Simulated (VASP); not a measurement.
# Ca2Cd3FeP4 (a cell with a defect) in VASP: single point with LDA+U

Aim: the single point of Ca2Cd3FeP4 (a cell with a defect) with LDA+U.

Program: VASP 6.6.1. These are calculated values, not measurements. Logs are shortened: lines on timing, memory, paths and dates and some standing lists are left out, and cuts for length are marked.

**1. The cell of the first run**

The cell holds a defect, 10 atoms: a = 4.277 Å, b = 4.277 Å, c = 14.062 Å, α = 90.00°, β = 90.00°, γ = 120.00°.

**2. Single point, LDA+U, collinear spin, ferromagnetic start**

INCAR reads:

```
PREC     = Accurate       # precision mode
ENCUT    = 510            # plane-wave cutoff, eV
EDIFF    = 1E-6           # SCF threshold, eV
ISMEAR   = -1             # smearing method
SIGMA    = 0.02           # smearing width, eV
LREAL    = False          # projectors in reciprocal space
LASPH    = True           # aspherical terms in the spheres
NELM     = 200            # most SCF steps
ALGO     = Normal         # electronic algorithm
ISIF     = 2              # what is computed and relaxed
LWAVE    = False          # write WAVECAR
LCHARG   = False          # write CHGCAR
ISPIN    = 2              # spin polarisation
MAGMOM   = 0 0 0 4 0 0 0 0 0 0 # initial moments
LORBIT   = 11             # projections on sites
LMAXMIX  = 4              # l up to which the mixer works
LDAU     = True           # DFT+U
LDAUTYPE = 2            
LDAUL    = -1 2 -1 -1     # shell
LDAUU    = 0 5.3 0 0      # U, eV
LDAUJ    = 0 0 0 0      
LDAUPRINT= 1            
GGA      = CA             # functional
NBANDS   = 73             # bands
GGA_COMPAT= False
```

KPOINTS reads:

```
Automatic mesh
0
Gamma
  4 4 1
```

POSCAR reads:

```
Ca2Cd3FeP4
1.0
    4.2769997200      0.0000000000      0.0000000000
   -2.1384998600      3.7039904100      0.0000000000
    0.0000000000      0.0000000000     14.0620000000
Cd Fe Ca P
3 1 2 4
Direct
    0.3333333300      0.6666666700      0.3184500000
    0.3333333300      0.6666666700      0.8184500000
    0.6666666700      0.3333333300      0.1815500000
    0.6666666700      0.3333333300      0.6815500000
    0.0000000000      0.0000000000      0.0000000000
    0.0000000000      0.0000000000      0.5000000000
    0.3333333300      0.6666666700      0.1202500000
    0.3333333300      0.6666666700      0.6202500000
    0.6666666700      0.3333333300      0.3797500000
    0.6666666700      0.3333333300      0.8797500000
```

Potentials or basis: VASP PAW LDA potentials, release 64 (Cd_sv_GW, Fe_sv, Ca_sv, P).

The run is started by

```
> cat potpaw_LDA.64/Cd_sv_GW/POTCAR potpaw_LDA.64/Fe_sv/POTCAR potpaw_LDA.64/Ca_sv/POTCAR potpaw_LDA.64/P/POTCAR > POTCAR
> mpirun -np 1 vasp_std > vasp.out
```

OUTCAR:

```text
PREC = Accurate
   ENCUT = 510
   EDIFF = 1E-6
   ISMEAR = -1
   LREAL = False
   LASPH = True
   NELM = 200
   ISIF = 2
   ISPIN = 2
   LORBIT = 11
   GGA = CA

 ion  position               nearest neighbor table
   1  0.333  0.667  0.318-   9 2.62   9 2.62   9 2.62   7 2.79
   2  0.333  0.667  0.818-  10 2.62  10 2.62  10 2.62   8 2.79
   3  0.667  0.333  0.182-   7 2.62   7 2.62   7 2.62   9 2.79
   4  0.667  0.333  0.682-   8 2.62   8 2.62   8 2.62
   5  0.000  0.000  0.000-   7 2.99  10 2.99  10 2.99   7 2.99  10 2.99   7 2.99
   6  0.000  0.000  0.500-   8 2.99   9 2.99   9 2.99   8 2.99   9 2.99   8 2.99
   7  0.333  0.667  0.120-   3 2.62   3 2.62   3 2.62   1 2.79   5 2.99   5 2.99   5 2.99
   8  0.333  0.667  0.620-   4 2.62   4 2.62   4 2.62   2 2.79   6 2.99   6 2.99   6 2.99
   9  0.667  0.333  0.380-   1 2.62   1 2.62   1 2.62   3 2.79   6 2.99   6 2.99   6 2.99
  10  0.667  0.333  0.880-   2 2.62   2 2.62   2 2.62   5 2.99   5 2.99   5 2.99

  LATTYP: Found a hexagonal cell.
 ALAT       =     4.2769997200
 C/A-ratio  =     3.2878187797

  Lattice vectors:

 A1 = (   4.2769997200,   0.0000000000,   0.0000000000)
 A2 = (  -2.1384998600,   3.7039904100,   0.0000000000)
 A3 = (   0.0000000000,   0.0000000000,  14.0620000000)

Analysis of symmetry for initial positions (statically):
=====================================================================
 Subroutine PRICEL returns:
 Original cell was already a primitive cell.

 Routine SETGRP: Setting up the symmetry group for a
 hexagonal supercell.

 Subroutine GETGRP returns: Found  6 space group operations
 (whereof  6 operations were pure point group operations)
 out of a pool of 24 trial point group operations.

The static configuration has the point symmetry C_3v.

Analysis of symmetry for dynamics (positions and initial velocities):
=====================================================================
 Subroutine PRICEL returns:
 Original cell was already a primitive cell.

 Routine SETGRP: Setting up the symmetry group for a
 hexagonal supercell.

 Subroutine GETGRP returns: Found  6 space group operations
 (whereof  6 operations were pure point group operations)
 out of a pool of 24 trial point group operations.

The dynamic configuration has the point symmetry C_3v.

Analysis of structural, dynamic, and magnetic symmetry:
=====================================================================
 Subroutine PRICEL returns:
 Original cell was already a primitive cell.

 Routine SETGRP: Setting up the symmetry group for a
 hexagonal supercell.

 Subroutine GETGRP returns: Found  6 space group operations
 (whereof  6 operations were pure point group operations)
 out of a pool of 24 trial point group operations.

The overall configuration has the point symmetry C_3v.

 Subroutine INISYM returns: Found  6 space group operations
 (whereof  6 operations are pure point group operations),
 and found     1 'primitive' translations

----------------------------------------------------------------------------------------

                                     Primitive cell

  volume of cell :     222.7697

  direct lattice vectors                    reciprocal lattice vectors
     4.276999720  0.000000000  0.000000000     0.233808760  0.134989550  0.000000000
    -2.138499860  3.703990410  0.000000000     0.000000000  0.269979101  0.000000000
     0.000000000  0.000000000 14.062000000     0.000000000  0.000000000  0.071113640

[... 112 lines left out ...]
   LRPA    =     F    only Hartree local field effects (RPA)
 spin polarized calculation
  energy-cutoff  :      510.00
  volume of cell :      222.77
 maximum number of plane-waves:      5850
 NGX is ok and might be reduce to    32

atom =   4  type =  2  l = 2

 onsite density matrix

spin component  1

  0.8913  0.0000  0.0000 -0.0021 -0.0000
  0.0000  0.8979 -0.0000 -0.0000 -0.0021
  0.0000 -0.0000  0.8995 -0.0000  0.0000
 -0.0021 -0.0000 -0.0000  0.8979  0.0000
 -0.0000 -0.0021  0.0000  0.0000  0.8913

spin component  2

  0.3718 -0.0000  0.0000  0.0674  0.0000
 -0.0000  0.0761  0.0000  0.0000  0.0674
  0.0000  0.0000  0.0952 -0.0000  0.0000
  0.0674  0.0000 -0.0000  0.0761 -0.0000
  0.0000  0.0674  0.0000 -0.0000  0.3718

 occupancies and eigenvectors

  o =  0.0614  v =  0.0000  0.0000  0.0000  0.0000  0.0000  0.2122  0.0000 -0.0000 -0.9772 -0.0000      0.0000  0.0000  0.0000  0.0000  0.0000  0.0000  0.0000  0.0000  0.0000  0.0000
  o =  0.0614  v =  0.0000  0.0000  0.0000  0.0000  0.0000  0.0000  0.9772  0.0000  0.0000 -0.2122      0.0000  0.0000  0.0000  0.0000  0.0000  0.0000  0.0000  0.0000  0.0000  0.0000
  o =  0.0952  v =  0.0000  0.0000  0.0000  0.0000  0.0000  0.0000  0.0000 -1.0000  0.0000  0.0000      0.0000  0.0000  0.0000  0.0000  0.0000  0.0000  0.0000  0.0000  0.0000  0.0000
  o =  0.3864  v =  0.0000  0.0000  0.0000  0.0000  0.0000 -0.9772  0.0000 -0.0000 -0.2122 -0.0000      0.0000  0.0000  0.0000  0.0000  0.0000  0.0000  0.0000  0.0000  0.0000  0.0000
  o =  0.3864  v =  0.0000  0.0000  0.0000  0.0000  0.0000  0.0000  0.2122  0.0000  0.0000  0.9772      0.0000  0.0000  0.0000  0.0000  0.0000  0.0000  0.0000  0.0000  0.0000  0.0000
  o =  0.8907  v =  0.9593  0.0000 -0.0000  0.2823  0.0000  0.0000  0.0000  0.0000  0.0000  0.0000      0.0000  0.0000  0.0000  0.0000  0.0000  0.0000  0.0000  0.0000  0.0000  0.0000
  o =  0.8907  v =  0.0000 -0.2823  0.0000  0.0000 -0.9593  0.0000  0.0000  0.0000  0.0000  0.0000      0.0000  0.0000  0.0000  0.0000  0.0000  0.0000  0.0000  0.0000  0.0000  0.0000
  o =  0.8985  v = -0.2823  0.0000  0.0000  0.9593 -0.0000  0.0000  0.0000  0.0000  0.0000  0.0000      0.0000  0.0000  0.0000  0.0000  0.0000  0.0000  0.0000  0.0000  0.0000  0.0000
  o =  0.8985  v = -0.0000 -0.9593 -0.0000  0.0000  0.2823  0.0000  0.0000  0.0000  0.0000  0.0000      0.0000  0.0000  0.0000  0.0000  0.0000  0.0000  0.0000  0.0000  0.0000  0.0000
  o =  0.8995  v =  0.0000 -0.0000  1.0000 -0.0000  0.0000  0.0000  0.0000  0.0000  0.0000  0.0000      0.0000  0.0000  0.0000  0.0000  0.0000  0.0000  0.0000  0.0000  0.0000  0.0000

 number of electron     115.9999995 magnetization       3.9990172

 Free energy of the ion-electron system (eV)
  ---------------------------------------------------
  ext. energy  EPLUGINS =         0.00000000
  ---------------------------------------------------
  free energy    TOTEN  =       -42.68469023 eV

  energy without entropy =      -42.68019499  energy(sigma->0) =      -42.68244261

 E-fermi :   5.0184     XC(G=0): -10.2515

 val. band max:        4.9623554349   @ k =   0.2500   0.0000   0.0000
 cond. band min:       5.0218608167   @ k =   0.5000   0.0000   0.0000
 fundamental gap:      0.0595053818
 Fermi energy:         5.0184085857

 spin component 1

 k-point     1 :       0.0000    0.0000    0.0000
  band No.  band energies     occupation
      1     -97.1817      1.00000
      2     -97.1812      1.00000
      3     -97.1699      1.00000
      4     -84.3618      1.00000
      5     -58.5761      1.00000
      6     -58.5735      1.00000
[... 281 lines left out ...]
     69       8.6198      0.00000
     70       8.7903      0.00000
 Fermi energy:         5.0184085857

 spin component 2

 k-point     1 :       0.0000    0.0000    0.0000
  band No.  band energies     occupation
      1     -97.1807      1.00000
      2     -97.1738      1.00000
      3     -97.1693      1.00000
      4     -80.4789      1.00000
      5     -58.5731      1.00000
      6     -58.5670      1.00000
[... 281 lines left out ...]
     69       8.7997      0.00000
     70       9.0298      0.00000
 [bands above 70 left out]

------------------------ aborting loop because EDIFF is reached ----------------------------------------

  FORCE on cell =-STRESS in cart. coord.  units (eV):
  Direction    XX          YY          ZZ          XY          YZ          ZX
  --------------------------------------------------------------------------------------
  -------------------------------------------------------------------------------------
  Total       -9.8497304     -9.8497304    -10.4769086      0.0000000     -0.0000000      0.0000000
  in kB      -70.8400334    -70.8400334    -75.3507480      0.0000000     -0.0000000      0.0000000
  external PRESSURE =     -72.3436049 kB  Pullay stress =       0.0000000 kB

 VOLUME and BASIS-vectors are now :
 -----------------------------------------------------------------------------
  energy-cutoff  :      510.00
  volume of cell :      222.77
      direct lattice vectors                 reciprocal lattice vectors
     4.276999720  0.000000000  0.000000000     0.233808760  0.134989550  0.000000000
    -2.138499860  3.703990410  0.000000000     0.000000000  0.269979101  0.000000000
     0.000000000  0.000000000 14.062000000     0.000000000  0.000000000  0.071113640

 POSITION                                       TOTAL-FORCE (eV/Angst)
 -----------------------------------------------------------------------------------
     -0.00000      2.46933      4.47804         0.000000      0.000000      0.022708
     -0.00000      2.46933     11.50904        -0.000000      0.000000     -0.371560
      2.13850      1.23466      2.55296         0.000000     -0.000000      0.019977
      2.13850      1.23466      9.58396         0.000000     -0.000000     -0.215582
      0.00000      0.00000      0.00000        -0.000000      0.000000      0.079085
      0.00000      0.00000      7.03100        -0.000000      0.000000      0.192850
     -0.00000      2.46933      1.69096        -0.000000      0.000000     -0.043844
     -0.00000      2.46933      8.72196        -0.000000      0.000000      1.071774
      2.13850      1.23466      5.34004        -0.000000      0.000000     -0.071354
      2.13850      1.23466     12.37104        -0.000000      0.000000     -0.684053
 -----------------------------------------------------------------------------------
    total drift:                                0.000033     -0.000019      0.002876

  FREE ENERGIE OF THE ION-ELECTRON SYSTEM (eV)
  ---------------------------------------------------
  free  energy   TOTEN  =       -42.6846902315 eV

  energy  without entropy=      -42.6801949910  energy(sigma->0) =      -42.68244261

 total charge

# of ion       s       p       d       f       tot
--------------------------------------------------
    1        2.303   6.249   9.140   0.005  17.698
    2        2.304   6.250   9.134   0.005  17.693
    3        2.304   6.249   9.140   0.005  17.698
    4        2.141   5.986   5.447   0.000  13.574
    5        2.029   5.835   0.264   0.000   8.129
    6        2.030   5.836   0.263   0.000   8.129
    7        1.029   1.478   0.000   0.000   2.507
    8        1.027   1.451   0.000   0.000   2.478
    9        1.031   1.474   0.000   0.000   2.505
   10        1.028   1.474   0.000   0.000   2.502
--------------------------------------------------
tot         17.226  42.283  33.389   0.015  92.914

 magnetization (x)

# of ion       s       p       d       f       tot
--------------------------------------------------
    1        0.001   0.001   0.000   0.000   0.002
    2       -0.001  -0.001   0.009   0.000   0.007
    3       -0.000   0.000   0.000   0.000   0.001
    4        0.014   0.014   3.475   0.000   3.503
    5        0.001   0.001   0.005   0.000   0.006
    6        0.000   0.001   0.002   0.000   0.003
    7        0.001   0.001   0.000   0.000   0.002
    8        0.007   0.073   0.000   0.000   0.080
    9        0.000   0.006   0.000   0.000   0.007
   10        0.002   0.031   0.000   0.000   0.033
--------------------------------------------------
tot          0.025   0.127   3.491   0.000   3.643
```

Wall time 8.8 min (1 thread of Intel Xeon 6975P-C (Granite Rapids), shared host); peak memory 0.35 GiB.

What came out:

```yaml
Free_energy: -42.6847 eV
Pressure: -7.2 GPa
Largest_force: 1.072 eV/Å
Band_gap_on_the_k_mesh: zero (filled and empty bands overlap)
Net_moment: 4.00 μB per cell
Site_moments: Cd +0.00, +0.01 (each value once); Fe +3.50; Ca +0.01, +0.00; P +0.00, +0.08, +0.01, +0.03 μB
Valence_electrons_inside_the_program's_atomic_spheres: Cd 17.70, 17.69 (each value once); Fe 13.57; Ca 8.13; P 2.51, 2.48, 2.50 (each value once)
```

Forces on the atoms (eV/Å):
```
Cd   0.000  0.000  0.023
Cd   0.000  0.000 -0.372
Cd   0.000  0.000  0.020
Fe   0.000  0.000 -0.216
Ca   0.000  0.000  0.079
Ca   0.000  0.000  0.193
P    0.000  0.000 -0.044
P    0.000  0.000  1.072
P    0.000  0.000 -0.071
P    0.000  0.000 -0.684
```

Stress tensor (GPa, compression positive):
```
-7.08  0.00  0.00
 0.00 -7.08  0.00
 0.00  0.00 -7.54
```

Eigenvalues of the final occupation matrices:
| site | spin | trace | eigenvalues |
| --- | --- | --- | --- |
| site 4 d | 1 | 4.48 | 0.89 0.89 0.90 0.90 0.90 |
| site 4 d | 2 | 0.99 | 0.06 0.06 0.10 0.39 0.39 |

Caveat: the k points lie up to 0.45 Å⁻¹ apart; the U is typed as a test and isn't derived for this compound. The state reached can hang on the start; a lower one may exist.

The gap in the log of VASP goes by the Fermi energy; the results here count the filled bands.